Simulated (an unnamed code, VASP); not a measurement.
**Two plane-wave programs on CaTa3**

```
Ca Ta
1.0
     4.34768    0.00000    0.00000
     0.00000    4.34768    0.00000
     0.00000    0.00000    4.34768
Ca Ta
1 3
Direct
  0.00000 0.00000 0.00000
  0.00000 0.50000 0.50000
  0.50000 0.00000 0.50000
  0.50000 0.50000 0.00000
```

Alike in both runs: functional PBE; k mesh 4 × 4 × 4; occupations gaussian, width 0.1 eV; no spin polarisation.

The unnamed code relaxed the structure, and its values are those at the end. VASP's run is a single point on that final structure, the one shown.

|  | VASP | unnamed code |
| --- | --- | --- |
| version | VASP 6.6.1 | unnamed code |
| potentials or method | VASP PAW PBE potentials, release 64 (Ca_sv, Ta_pv) | scalar-relativistic, plane waves, PAW |
| plane-wave cutoff (eV) | 520 | 420 |
| valence electrons in the cell | 43 | 49 |

|  | VASP | unnamed code | unnamed code less VASP |
| --- | --- | --- | --- |
| gap on the k mesh at the Fermi level (eV) | none | none | - |
| pressure (GPa) | 0.2 | 0.1 | -0.07 |

A gap of «none» marks a metal or a gap that the smearing closes. With one functional, cell and mesh, what is left measures potentials, basis and numerics. VASP's potentials hold 43 valence electrons a cell and the unnamed code's 49, so a difference there can come from the potentials and not from the codes.

The k mesh is coarse, so the values compare programs but aren't converged. Spin-orbit coupling is off throughout.

Cost of the runs:

|  | unnamed code | VASP |
| --- | --- | --- |
| wall time | 8.4 s | not given |
| run on | 1 thread | 1 core |
| processor | Arm Neoverse V1 | Intel Xeon 6975P-C (Granite Rapids) |
| launch command | `dft run input.yaml --threads 1 --pin off --max-ram 2560MiB --backend cpu --events-out ev --progress --plain --runs-dir out` | `mpirun -np 1 vasp_std > vasp.out` |

Each time is that of a single run on a shared host, so it is rough. The unnamed code's time covers its whole relaxation, of 5 steps. The unnamed code was a development build.
